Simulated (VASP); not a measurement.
# ZnS4 (I4/m) in VASP: single point with PBE

Aim: the single point of ZnS4 with PBE.

Everything below comes from runs of VASP 6.6.1. Logs are shortened: lines on timing, memory, paths and dates and some standing lists are left out, and cuts for length are marked.

### 1 The cell of the first run

It takes space group I4/m (No. 87, tetragonal). Conventional cell: a = 7.391 Å, b = 7.391 Å, c = 4.023 Å, α = 90.00°, β = 90.00°, γ = 90.00°. Within 3.2 Å of Zn (site symmetry 4/m) lie 4 S at 2.45 Å. Within 3.0 Å of S (site symmetry m) lie 2 S at 2.23 Å and 1 Zn at 2.45 Å.

The cell was generated, and may not be a known phase.

### 2 Single point, PBE

File INCAR:

```
PREC     = Accurate       # precision mode
ENCUT    = 500            # plane-wave cutoff, eV
EDIFF    = 1E-6           # SCF threshold, eV
ISMEAR   = 0              # smearing method
SIGMA    = 0.2            # smearing width, eV
LREAL    = F              # projectors in reciprocal space
LASPH    = T              # aspherical terms in the spheres
NELM     = 120            # most SCF steps
ALGO     = Normal         # electronic algorithm
ISIF     = 2              # what is computed and relaxed
LWAVE    = F              # write WAVECAR
LCHARG   = F              # write CHGCAR
GGA      = PE             # functional
NBANDS   = 26             # bands
GGA_COMPAT= F
```

File KPOINTS:

```
Automatic mesh
0
Gamma
  5 5 5
```

File POSCAR:

```
ZnS4
1.0
   -3.6953630247      3.6953630247      2.0114024710
    3.6953630247     -3.6953630247      2.0114024710
    3.6953630247      3.6953630247     -2.0114024710
Zn S
1 4
Direct
    0.0000000000      0.0000000000      0.0000000000
    0.7268326285      0.8116623570      0.5384949855
    0.8116623570      0.2731673715      0.0848297284
    0.1883376430      0.7268326285      0.9151702716
    0.2731673715      0.1883376430      0.4615050145
```

Potentials or basis: VASP PAW PBE potentials, release 64 (Zn, S).

Launch:

```
cat potpaw_PBE.64/Zn/POTCAR potpaw_PBE.64/S/POTCAR > POTCAR
mpirun -np 1 vasp_std > vasp.out
```

OUTCAR:

```text
PREC = Accurate
   ENCUT = 500
   EDIFF = 1E-6
   ISMEAR = 0
   LREAL = F
   LASPH = T
   NELM = 120
   ISIF = 2
   GGA = PE

 ion  position               nearest neighbor table
   1  0.000  0.000  0.000-   3 2.45   4 2.45   2 2.45   5 2.45
   2  0.727  0.812  0.538-   5 2.23   5 2.23   1 2.45
   3  0.812  0.273  0.085-   4 2.23   4 2.23   1 2.45
   4  0.188  0.727  0.915-   3 2.23   3 2.23   1 2.45
   5  0.273  0.188  0.462-   2 2.23   2 2.23   1 2.45

  LATTYP: Found a body centered tetragonal cell.
 ALAT       =     7.3907260494
 C/A-ratio  =     0.5443044317

  Lattice vectors:

 A1 = (  -3.6953630247,   3.6953630247,   2.0114024710)
 A2 = (   3.6953630247,  -3.6953630247,   2.0114024710)
 A3 = (   3.6953630247,   3.6953630247,  -2.0114024710)

Analysis of symmetry for initial positions (statically):
=====================================================================
 Subroutine PRICEL returns:
 Original cell was already a primitive cell.

 Routine SETGRP: Setting up the symmetry group for a
 body centered tetragonal supercell.

 Subroutine GETGRP returns: Found  8 space group operations
 (whereof  8 operations were pure point group operations)
 out of a pool of 16 trial point group operations.

The static configuration has the point symmetry C_4h.

Analysis of symmetry for dynamics (positions and initial velocities):
=====================================================================
 Subroutine PRICEL returns:
 Original cell was already a primitive cell.

 Routine SETGRP: Setting up the symmetry group for a
 body centered tetragonal supercell.

 Subroutine GETGRP returns: Found  8 space group operations
 (whereof  8 operations were pure point group operations)
 out of a pool of 16 trial point group operations.

The dynamic configuration has the point symmetry C_4h.

 Subroutine INISYM returns: Found  8 space group operations
 (whereof  8 operations are pure point group operations),
 and found     1 'primitive' translations

----------------------------------------------------------------------------------------

                                     Primitive cell

  volume of cell :     109.8685

  direct lattice vectors                    reciprocal lattice vectors
    -3.695363025  3.695363025  2.011402471     0.000000000  0.135304704  0.248582771
     3.695363025 -3.695363025  2.011402471     0.135304704  0.000000000  0.248582771
     3.695363025  3.695363025 -2.011402471     0.135304704  0.135304704  0.000000000

  length of vectors
     5.599746036  5.599746036  5.599746036     0.283020771  0.283020771  0.191349747

  position of ions in fractional coordinates (direct lattice)
     0.000000000  0.000000000  0.000000000
     0.726832628  0.811662357  0.538494986
     0.811662357  0.273167372  0.084829728
     0.188337643  0.726832628  0.915170272
     0.273167372  0.188337643  0.461505014

  ion indices of the primitive-cell ions
   primitive index   ion index
                 1           1
                 2           2
                 3           3
                 4           4
                 5           5

----------------------------------------------------------------------------------------

 KPOINTS: Automatic mesh

Automatic generation of k-mesh.
 Grid dimensions read from file:
 generate k-points for:    5    5    5

 Generating k-lattice:

  Cartesian coordinates                     Fractional coordinates (reciprocal lattice)
     0.000000000  0.027060941  0.049716554     0.200000000  0.000000000 -0.000000000
     0.027060941  0.000000000  0.049716554     0.000000000  0.200000000 -0.000000000
     0.027060941  0.027060941  0.000000000     0.000000000  0.000000000  0.200000000

  Length of vectors
     0.056604154  0.056604154  0.038269949

  Shift w.r.t. Gamma in fractional coordinates (k-lattice)
     0.000000000  0.000000000  0.000000000

 Subroutine IBZKPT returns following result:
 ===========================================

 Found     21 irreducible k-points:

 Following reciprocal coordinates:
            Coordinates               Weight
  0.000000  0.000000  0.000000      1.000000
  0.200000  0.000000 -0.000000      8.000000
  0.400000  0.000000 -0.000000      8.000000
  0.200000  0.200000 -0.000000      8.000000
  0.400000  0.200000 -0.000000      8.000000
 -0.200000 -0.400000  0.000000      8.000000
[... 13 lines left out ...]
 -0.400000  0.400000  0.400000      4.000000
 -0.400000 -0.400000  0.400000      2.000000
   k-points           NKPTS =     21   k-points in BZ     NKDIM =     21   number of bands    NBANDS=     26
   number of dos      NEDOS =    301   number of ions     NIONS =      5
   total plane-waves  NPLWV =  74088
   dimension x,y,z NGX =    42 NGY =   42 NGZ =   42
   dimension x,y,z NGXF=    84 NGYF=   84 NGZF=   84
   ions per type =               1   4
   NGX,Y,Z   is equivalent  to a cutoff of  12.47, 12.47, 12.47 a.u.
   NGXF,Y,Z  is equivalent  to a cutoff of  24.94, 24.94, 24.94 a.u.
 SYSTEM =  unknown system
   PREC   = accura    normal or accurate (medium, high low for compatibility)
   ISTART =      0    job   : 0-new  1-cont  2-samecut
   ICHARG =      2    charge: 1-file 2-atom 10-const
   ISPIN  =      1    spin polarized calculation?
   LNONCOLLINEAR =      F non collinear calculations
   LSORBIT =      F    spin-orbit coupling
   LASPH  =      T    aspherical Exc in radial PAW
   ENCUT  =  500.0 eV  36.75 Ry    6.06 a.u.  10.21 10.21 10.21*2*pi/ulx,y,z
   NELM   =    120;   NELMIN=  2; NELMDL= -5     # of ELM steps
   EDIFF  = 0.1E-05   stopping-criterion for ELM
   LREAL  =      F    real-space projection
   EDIFFG = 0.1E-04   stopping-criterion for IOM
   NSW    =      0    number of steps for IOM
   IBRION =     -1    ionic relax: 0-MD 1-quasi-New 2-CG
   NFREE  =      0    steps in history (QN), initial steepest desc. (CG)
   ISIF   =      2    stress and relaxation
   ISYM   =      2    0-nonsym 1-usesym 2-fastsym
   POTIM  = 0.5000    time-step for ionic-motion
   TEBEG  =    0.0;   TEEND  =   0.0 temperature during run
   PSTRESS=    0.0 pullay stress
   NELECT =      36.0000    total number of electrons
   NUPDOWN=      -1.0000    fix difference up-down
   EMIN   =  10.00;   EMAX   =-10.00  energy-range for DOS
   EFERMI =   0.00;   METHOD = LEGACY
   ISMEAR =     0;   SIGMA  =   0.20  broadening in eV -4-tet -1-fermi 0-gaus
   EFERMI_NEDOS =   21; number of points for ismear=-14 and -15
   IALGO  =     38    algorithm
   IMIX   =      4    mixing-type and parameters
     AMIX     =   0.40;   BMIX     =  1.00
     AMIX_MAG =   1.60;   BMIX_MAG =  1.00
  volume/ion in A,a.u.               =      21.97       148.29
  Fermi-wavevector in a.u.,A,eV,Ry     =   1.128629  2.132800 17.331153  1.273804
  Thomas-Fermi vector in A             =   2.265320
   LORBIT       =      0    0 simple, 1 ext, 2 COOP (PROOUT), +10 PAW based schemes
   GGA     = PE    functional components
   LHFCALC =     F    Hartree Fock is set to
   AEXX    =    0.0000 exact exchange contribution
   IVDW    =     0    specifies the selected vdW correction
   LEPSILON=     F    determine dielectric tensor
   LRPA    =     F    only Hartree local field effects (RPA)
 non-spin polarized calculation
 Gauss-broadening in eV      SIGMA  =   0.20
  energy-cutoff  :      500.00
  volume of cell :      109.87
 maximum number of plane-waves:      2807
 NGX is ok and might be reduce to    42

 number of electron      36.0000012 magnetization

 Free energy of the ion-electron system (eV)
  ---------------------------------------------------
  ext. energy  EPLUGINS =         0.00000000
  ---------------------------------------------------
  free energy    TOTEN  =       -17.07107941 eV

  energy without entropy =      -17.04499885  energy(sigma->0) =      -17.05803913

 E-fermi :   3.0757     XC(G=0):  -9.1139

 val. band max:        3.0055896148   @ k =  -0.4000   0.4000   0.4000
 cond. band min:       3.0757401339   @ k =  -0.4000   0.4000   0.2000
 fundamental gap:      0.0701505192
 Fermi energy:         3.0756505703

 k-point     1 :       0.0000    0.0000    0.0000
  band No.  band energies     occupation
      1     -12.4668      2.00000
      2     -11.7034      2.00000
      3      -6.5200      2.00000
      4      -6.5200      2.00000
      5      -4.0428      2.00000
      6      -4.0428      2.00000
[... 18 lines left out ...]
     25      10.4720      0.00000
     26      12.0839      0.00000

 k-point     2 :       0.2000    0.0000   -0.0000
  band No.  band energies     occupation
      1     -12.1163      2.00000
      2     -11.4308      2.00000
      3      -7.6266      2.00000
      4      -7.5805      2.00000
      5      -4.0438      2.00000
      6      -4.0260      2.00000
[... 18 lines left out ...]
     25      10.8546      0.00000
     26      11.2840      0.00000

 k-point     3 :       0.4000    0.0000   -0.0000
  band No.  band energies     occupation
      1     -11.0982      2.00000
      2     -10.6114      2.00000
      3      -9.4882      2.00000
      4      -9.2634      2.00000
      5      -4.0792      2.00000
      6      -4.0668      2.00000
[... 18 lines left out ...]
     25      10.0484      0.00000
     26      10.6833      0.00000

 k-point     4 :       0.2000    0.2000   -0.0000
  band No.  band energies     occupation
      1     -11.1615      2.00000
      2     -10.5677      2.00000
      3      -9.3677      2.00000
      4      -9.3490      2.00000
      5      -4.0729      2.00000
      6      -3.9981      2.00000
[... 18 lines left out ...]
     25      10.2762      0.00000
     26      10.4302      0.00000
[... 409 lines left out ...]
      1     -11.2322      2.00000
      2     -10.5057      2.00000
      3      -9.3409      2.00000
      4      -9.3409      2.00000
      5      -4.0218      2.00000
      6      -3.9566      2.00000
[... 18 lines left out ...]
     25       9.4219      0.00000
     26      10.0977      0.00000

 k-point    20 :      -0.4000    0.4000    0.4000
  band No.  band energies     occupation
      1     -12.0698      2.00000
      2     -11.9936      2.00000
      3      -6.9837      2.00000
      4      -6.7560      2.00000
      5      -3.9776      2.00000
      6      -3.9033      2.00000
[... 18 lines left out ...]
     25       9.1414      0.00000
     26      11.1371      0.00000

 k-point    21 :      -0.4000   -0.4000    0.4000
  band No.  band energies     occupation
      1     -11.7104      2.00000
      2     -11.7104      2.00000
      3      -8.0374      2.00000
      4      -7.5648      2.00000
      5      -4.0800      2.00000
      6      -3.9663      2.00000
[... 18 lines left out ...]
     25       8.9708      0.00000
     26      10.7176      0.00000

------------------------ aborting loop because EDIFF is reached ----------------------------------------

  FORCE on cell =-STRESS in cart. coord.  units (eV):
  Direction    XX          YY          ZZ          XY          YZ          ZX
  --------------------------------------------------------------------------------------
  -------------------------------------------------------------------------------------
  Total        0.1534897      0.1534897     -0.1367743      0.0000004      0.0000000      0.0000000
  in kB        2.2382921      2.2382921     -1.9945364      0.0000054      0.0000000      0.0000000
  external PRESSURE =       0.8273493 kB  Pullay stress =       0.0000000 kB

 VOLUME and BASIS-vectors are now :
 -----------------------------------------------------------------------------
  energy-cutoff  :      500.00
  volume of cell :      109.87
      direct lattice vectors                 reciprocal lattice vectors
    -3.695363025  3.695363025  2.011402471     0.000000000  0.135304704  0.248582771
     3.695363025 -3.695363025  2.011402471     0.135304704  0.000000000  0.248582771
     3.695363025  3.695363025 -2.011402471     0.135304704  0.135304704  0.000000000

 POSITION                                       TOTAL-FORCE (eV/Angst)
 -----------------------------------------------------------------------------------
      0.00000      0.00000      0.00000        -0.000000      0.000000     -0.000000
      2.30341      1.67646      2.01140        -0.108549      0.003565     -0.000000
     -1.67646      2.30341      2.01140        -0.003565     -0.108549      0.000000
      5.37182      1.39195     -0.00000         0.003565      0.108549      0.000000
      1.39195      2.01891      0.00000         0.108549     -0.003565     -0.000000
 -----------------------------------------------------------------------------------
    total drift:                                0.000000      0.000000     -0.000000

  FREE ENERGIE OF THE ION-ELECTRON SYSTEM (eV)
  ---------------------------------------------------
  free  energy   TOTEN  =       -17.0710794143 eV

  energy  without entropy=      -17.0449988512  energy(sigma->0) =      -17.05803913
```

Wall time 1.9 min (1 thread of Intel Xeon 8481C, shared host); peak memory 0.27 GiB.

Results:

- Free energy: -17.0711 eV
- Pressure: 0.1 GPa
- Largest force: 0.109 eV/Å
- Band gap on the k mesh: zero (bands 18 and 19 overlap by 2.44 eV)

Forces on the atoms (eV/Å):
```
Zn   0.000  0.000  0.000
S   -0.109  0.004  0.000
S   -0.004 -0.109  0.000
S    0.004  0.109  0.000
S    0.109 -0.004  0.000
```

Stress tensor (GPa, compression positive):
```
 0.22  0.00  0.00
 0.00  0.22  0.00
 0.00  0.00 -0.20
```

The gap in the log of VASP goes by the Fermi energy; the results here count the filled bands.